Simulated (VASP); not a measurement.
# SiB6 (R3m) in VASP: further runs

SiB6 is run at these levels: PBE; tasks: single point.

Program: VASP 6.6.1. These are calculated values, not measurements. Logs are shortened: lines on timing, memory, paths and dates and some standing lists are left out, and cuts for length are marked.

**1. The cell of the first run**

Symmetry: R3m, No. 160, trigonal system. Conventional cell: a = 5.848 Å, b = 5.848 Å, c = 7.490 Å, α = 90.00°, β = 90.00°, γ = 120.00°. Si (site symmetry 3m) has 6 B at 2.18 to 2.49 Å within 2.9 Å. B (site symmetry m) has 5 B at 1.70 to 1.81 Å and 1 Si at 2.18 Å within 2.3 Å. Within 2.3 Å of B (site symmetry m) lie 5 B at 1.70 to 1.78 Å.

**2. Single point, PBE**

INCAR reads:

```
SYSTEM = SiB6
  ALGO = Normal
  EDIFF = 1E-6
  ENCUT = 500
  GGA = PE
  GGA_COMPAT = .False.
  ISIF = 2
  ISMEAR = 0
  LASPH = .True.
  LCHARG = .True.
  LELF = .True.
  LREAL = .False.
  LVHAR = .True.
  LWAVE = .False.
  NBANDS = 20
  NELM = 120
  PREC = Accurate
  SIGMA = 0.1
```

KPOINTS reads:

```
k-points
0
Gamma
  6 6 6
  0 0 0
```

POSCAR reads:

```
SiB6
1.0
    2.9240779531      1.6882171934      2.4965618763
   -2.9240779531      1.6882171934      2.4965618763
    0.0000000000     -3.3764343867      2.4965618763
Si B
1 6
Direct
    0.1298905103      0.1298905103      0.1298905103
    0.4881563088      0.4881563088      0.1783829531
    0.4706263296      0.4706263296      0.7744880660
    0.7744880660      0.4706263296      0.4706263296
    0.1783829531      0.4881563088      0.4881563088
    0.4881563088      0.1783829531      0.4881563088
    0.4706263296      0.7744880660      0.4706263296
```

Potentials or basis: VASP PAW PBE potentials, release 64 (Si, B).

Command:

```sh
> cat potpaw_PBE.64/Si/POTCAR potpaw_PBE.64/B/POTCAR > POTCAR
> mpirun -np 1 vasp_std > vasp.out
```

OUTCAR:

```text
SYSTEM = SiB6
   EDIFF = 1E-6
   ENCUT = 500
   GGA = PE
   ISIF = 2
   ISMEAR = 0
   LASPH = .True.
   LREAL = .False.
   NELM = 120
   PREC = Accurate

 ion  position               nearest neighbor table
   1  0.130  0.130  0.130-   5 2.18   6 2.18   2 2.18   4 2.49   7 2.49   3 2.49
   2  0.488  0.488  0.178-   3 1.70   4 1.74   7 1.74   6 1.81   5 1.81   1 2.18
   3  0.471  0.471  0.774-   2 1.70   5 1.74   6 1.74   4 1.78   7 1.78   1 2.49
   4  0.774  0.471  0.471-   5 1.70   2 1.74   6 1.74   7 1.78   3 1.78   1 2.49
   5  0.178  0.488  0.488-   4 1.70   3 1.74   7 1.74   6 1.81   2 1.81   1 2.18
   6  0.488  0.178  0.488-   7 1.70   3 1.74   4 1.74   5 1.81   2 1.81   1 2.18
   7  0.471  0.774  0.471-   6 1.70   2 1.74   5 1.74   4 1.78   3 1.78   1 2.49

  LATTYP: Found a trigonal (rhomboedric) cell.
 ALAT       =     4.1991821073
 COS(alpha) =     0.0302082845

  Lattice vectors:

 A1 = (   2.9240779531,   1.6882171934,   2.4965618763)
 A2 = (  -2.9240779531,   1.6882171934,   2.4965618763)
 A3 = (   0.0000000000,  -3.3764343867,   2.4965618763)

Analysis of symmetry for initial positions (statically):
=====================================================================
 Subroutine PRICEL returns:
 Original cell was already a primitive cell.

 Routine SETGRP: Setting up the symmetry group for a
 trigonal (rhombohedral) supercell.

 Subroutine GETGRP returns: Found  6 space group operations
 (whereof  6 operations were pure point group operations)
 out of a pool of 12 trial point group operations.

The static configuration has the point symmetry C_3v.

Analysis of symmetry for dynamics (positions and initial velocities):
=====================================================================
 Subroutine PRICEL returns:
 Original cell was already a primitive cell.

 Routine SETGRP: Setting up the symmetry group for a
 trigonal (rhombohedral) supercell.

 Subroutine GETGRP returns: Found  6 space group operations
 (whereof  6 operations were pure point group operations)
 out of a pool of 12 trial point group operations.

The dynamic configuration has the point symmetry C_3v.

 Subroutine INISYM returns: Found  6 space group operations
 (whereof  6 operations are pure point group operations),
 and found     1 'primitive' translations

----------------------------------------------------------------------------------------

                                     Primitive cell

  volume of cell :      73.9453

  direct lattice vectors                    reciprocal lattice vectors
[... 104 lines left out ...]
   ISYM   =      2    0-nonsym 1-usesym 2-fastsym
   POTIM  = 0.5000    time-step for ionic-motion
   TEBEG  =    0.0;   TEEND  =   0.0 temperature during run
   PSTRESS=    0.0 pullay stress
   NELECT =      22.0000    total number of electrons
   NUPDOWN=      -1.0000    fix difference up-down
   EMIN   =  10.00;   EMAX   =-10.00  energy-range for DOS
   EFERMI =   0.00;   METHOD = LEGACY
   ISMEAR =     0;   SIGMA  =   0.10  broadening in eV -4-tet -1-fermi 0-gaus
   EFERMI_NEDOS =   21; number of points for ismear=-14 and -15
   IALGO  =     38    algorithm
   IMIX   =      4    mixing-type and parameters
     AMIX     =   0.40;   BMIX     =  1.00
     AMIX_MAG =   1.60;   BMIX_MAG =  1.00
  volume/ion in A,a.u.               =      10.56        71.29
  Fermi-wavevector in a.u.,A,eV,Ry     =   1.092896  2.065274 16.251089  1.194421
  Thomas-Fermi vector in A             =   2.229170
   LORBIT       =      0    0 simple, 1 ext, 2 COOP (PROOUT), +10 PAW based schemes
   GGA     = PE    functional components
   LHFCALC =     F    Hartree Fock is set to
   AEXX    =    0.0000 exact exchange contribution
   IVDW    =     0    specifies the selected vdW correction
   LEPSILON=     F    determine dielectric tensor
   LRPA    =     F    only Hartree local field effects (RPA)
 non-spin polarized calculation
 Gauss-broadening in eV      SIGMA  =   0.10
  energy-cutoff  :      500.00
  volume of cell :       73.95
 maximum number of plane-waves:      1894
 NGX is ok and might be reduce to    32

 number of electron      22.0000001 magnetization

 Free energy of the ion-electron system (eV)
  ---------------------------------------------------
  ext. energy  EPLUGINS =         0.00000000
  ---------------------------------------------------
  free energy    TOTEN  =       -43.52932040 eV

  energy without entropy =      -43.52654000  energy(sigma->0) =      -43.52793020

 E-fermi :   3.8951     XC(G=0): -10.1092

 val. band max:        3.8690049089   @ k =   0.5000  -0.0000   0.0000
 cond. band min:       4.1924300846   @ k =   0.3333   0.0000   0.0000
 fundamental gap:      0.3234251757
 Fermi energy:         3.8951476205

 k-point     1 :       0.0000    0.0000    0.0000
  band No.  band energies     occupation
      1     -10.6766      2.00000
      2      -4.9977      2.00000
      3      -2.6787      2.00000
      4      -2.6787      2.00000
      5      -2.5019      2.00000
      6      -1.6190      2.00000
[... 541 lines left out ...]
     19      12.7222      0.00000
     20      13.0061      0.00000

 [... further k-points ...]

------------------------ aborting loop because EDIFF is reached ----------------------------------------

  FORCE on cell =-STRESS in cart. coord.  units (eV):
  Direction    XX          YY          ZZ          XY          YZ          ZX
  --------------------------------------------------------------------------------------
  -------------------------------------------------------------------------------------
  Total       -0.0002882     -0.0002882     -0.0414338      0.0000000     -0.0000000      0.0000000
  in kB       -0.0062448     -0.0062448     -0.8977478      0.0000000     -0.0000000      0.0000000
  external PRESSURE =      -0.3034125 kB  Pullay stress =       0.0000000 kB

 VOLUME and BASIS-vectors are now :
 -----------------------------------------------------------------------------
  energy-cutoff  :      500.00
  volume of cell :       73.95
      direct lattice vectors                 reciprocal lattice vectors
     2.924077953  1.688217193  2.496561876     0.170994073  0.098723474  0.133516952
    -2.924077953  1.688217193  2.496561876    -0.170994073  0.098723474  0.133516952
     0.000000000 -3.376434387  2.496561876     0.000000000 -0.197446949  0.133516952

 POSITION                                       TOTAL-FORCE (eV/Angst)
 -----------------------------------------------------------------------------------
      0.00000      0.00000      0.97284         0.000000      0.000000      0.016932
      0.00000      1.04593      2.88277         0.000000      0.008010     -0.011822
      0.00000     -1.02597      4.28345         0.000000     -0.025187      0.006179
      0.88852      0.51298      4.28345         0.021813      0.012594      0.006179
     -0.90580     -0.52296      2.88277        -0.006937     -0.004005     -0.011822
      0.90580     -0.52296      2.88277         0.006937     -0.004005     -0.011822
     -0.88852      0.51298      4.28345        -0.021813      0.012594      0.006179
 -----------------------------------------------------------------------------------
    total drift:                                0.000000      0.000000     -0.000035

  FREE ENERGIE OF THE ION-ELECTRON SYSTEM (eV)
  ---------------------------------------------------
  free  energy   TOTEN  =       -43.5293204010 eV

  energy  without entropy=      -43.5265400019  energy(sigma->0) =      -43.52793020
```

OSZICAR:

```text
N       E                     dE             d eps       ncg     rms          rms(c)
DAV:   1     0.401023762337E+02    0.40102E+02   -0.95094E+03  1280   0.930E+02
DAV:   2    -0.454823152386E+02   -0.85585E+02   -0.82343E+02  1648   0.176E+02
DAV:   3    -0.486414566674E+02   -0.31591E+01   -0.31377E+01  1724   0.320E+01
DAV:   4    -0.486650626881E+02   -0.23606E-01   -0.23591E-01  1736   0.303E+00
DAV:   5    -0.486653819350E+02   -0.31925E-03   -0.31922E-03  1656   0.340E-01    0.940E+00
DAV:   6    -0.440605239794E+02    0.46049E+01   -0.64464E+00  1480   0.134E+01    0.482E+00
DAV:   7    -0.435435615219E+02    0.51696E+00   -0.29280E+00  1688   0.855E+00    0.172E+00
DAV:   8    -0.435422845150E+02    0.12770E-02   -0.36841E-01  1460   0.355E+00    0.779E-01
DAV:   9    -0.435288770386E+02    0.13407E-01   -0.75353E-02  1504   0.160E+00    0.234E-01
DAV:  10    -0.435291289154E+02   -0.25188E-03   -0.64041E-03  1492   0.468E-01    0.140E-01
DAV:  11    -0.435292847469E+02   -0.15583E-03   -0.92489E-04  1632   0.175E-01    0.295E-02
DAV:  12    -0.435293057458E+02   -0.20999E-04   -0.85792E-05  1600   0.539E-02    0.141E-02
DAV:  13    -0.435293210657E+02   -0.15320E-04   -0.26597E-05  1580   0.293E-02    0.118E-02
DAV:  14    -0.435293204010E+02    0.66474E-06   -0.15936E-06  1344   0.757E-03
   1 F= -.43529320E+02 E0= -.43527930E+02  d E =-.278040E-02
```

stdout:

```text
POSCAR found type information on POSCAR SiB
 POSCAR found :  2 types and       7 ions
 scaLAPACK will be used
 LDA part: xc-table for (Slater+PW92), standard interpolation
 POSCAR, INCAR and KPOINTS ok, starting setup
 FFT: planning ... GRIDC
 FFT: planning ... GRID_SOFT
 FFT: planning ... GRID
 WAVECAR not read
 entering main loop
```

Wall time 24 s (1 thread of Intel Xeon 8481C, shared host); peak memory 0.18 GiB.

What came out:

- Free energy: -43.5293 eV
- Pressure: 0.0 GPa
- Largest force: 0.026 eV/Å
- Band gap on the k mesh: 0.03 eV

Forces on the atoms (eV/Å):
```
Si   0.000  0.000  0.017
B    0.000  0.008 -0.012
B    0.000 -0.025  0.006
B    0.022  0.013  0.006
B   -0.007 -0.004 -0.012
B    0.007 -0.004 -0.012
B   -0.022  0.013  0.006
```

Caveat: the smearing spreads over this small gap.

**3. Single point, PBE**

INCAR reads:

```
ALGO     = Normal         # electronic algorithm
EDIFF    = 1E-6           # SCF threshold, eV
ENCUT    = 500            # plane-wave cutoff, eV
GGA      = PE             # functional
GGA_COMPAT= F            
ISIF     = 2              # what is computed and relaxed
ISMEAR   = 0              # smearing method
LASPH    = T              # aspherical terms in the spheres
LCHARG   = F              # write CHGCAR
LREAL    = F              # projectors in reciprocal space
LWAVE    = F              # write WAVECAR
NBANDS   = 20             # bands
NELM     = 120            # most SCF steps
PREC     = Accurate       # precision mode
SIGMA    = 0.2            # smearing width, eV
```

KPOINTS reads:

```
k-points
0
Gamma
  6 6 6
```

POSCAR reads:

```
SiB6
1.0
    2.9238324465      1.6880754501      2.4965988798
   -2.9238324465      1.6880754501      2.4965988798
    0.0000000000     -3.3761509001      2.4965988799
Si B
1 6
Direct
    0.1298956296      0.1298956296      0.1298956296
    0.4881700507      0.4881700507      0.1783936816
    0.4705888979      0.4705888979      0.7745195980
    0.7745195980      0.4705888979      0.4705888979
    0.1783936816      0.4881700507      0.4881700507
    0.4881700507      0.1783936816      0.4881700507
    0.4705888979      0.7745195980      0.4705888979
```

Potentials or basis: VASP PAW PBE potentials, release 64 (Si, B).

Command:

```sh
> cat potpaw_PBE.64/Si/POTCAR potpaw_PBE.64/B/POTCAR > POTCAR
> mpirun -np 1 vasp_std > vasp.out
```

Run time: 34 s. Hardware: 1 thread of Intel Xeon 8481C, shared host; peak memory 0.18 GiB.

The run converged. Its results:

* Free energy: -43.5325 eV
* Pressure: 0.0 GPa
* Largest force: 0.029 eV/Å
* Band gap on the k mesh: 0.03 eV

Forces in eV/Å, atoms in the order of the input:
```
Si   0.000  0.000  0.020
B    0.000  0.012 -0.018
B    0.000 -0.027  0.012
B    0.023  0.013  0.012
B   -0.010 -0.006 -0.018
B    0.010 -0.006 -0.018
B   -0.023  0.013  0.012
```

Stress tensor (GPa, compression positive):
```
 0.01  0.00  0.00
 0.00  0.01  0.00
 0.00  0.00 -0.07
```

Levels at points of the mesh, in eV from the valence-band top:
| k point | band 7 | band 8 | band 9 | band 10 | band 11 | band 12 | band 13 | band 14 | band 15 | band 16 |
| --- | --- | --- | --- | --- | --- | --- | --- | --- | --- | --- |
| (0.00, 0.00, 0.00) | -5.46 | -1.53 | -0.47 | -0.05 | -0.05 | 1.59 | 1.59 | 3.30 | 4.49 | 4.49 |
| (0.50, 0.00, 0.00) | -3.42 | -2.22 | -2.13 | -1.49 | 0.00 | 0.03 | 3.36 | 4.16 | 4.83 | 6.24 |
| (0.50, 0.50, 0.00) | -2.52 | -2.43 | -1.63 | -1.49 | -0.93 | 1.92 | 2.20 | 4.70 | 5.85 | 6.17 |
| (0.50, 0.50, 0.50) | -4.61 | -1.71 | -1.30 | -1.30 | -0.64 | 4.94 | 4.95 | 4.95 | 7.19 | 7.19 |

Caveat: the smearing spreads over this small gap. A k mesh can miss the band edges.

The gap in the log of VASP goes by the Fermi energy; the results here count the filled bands.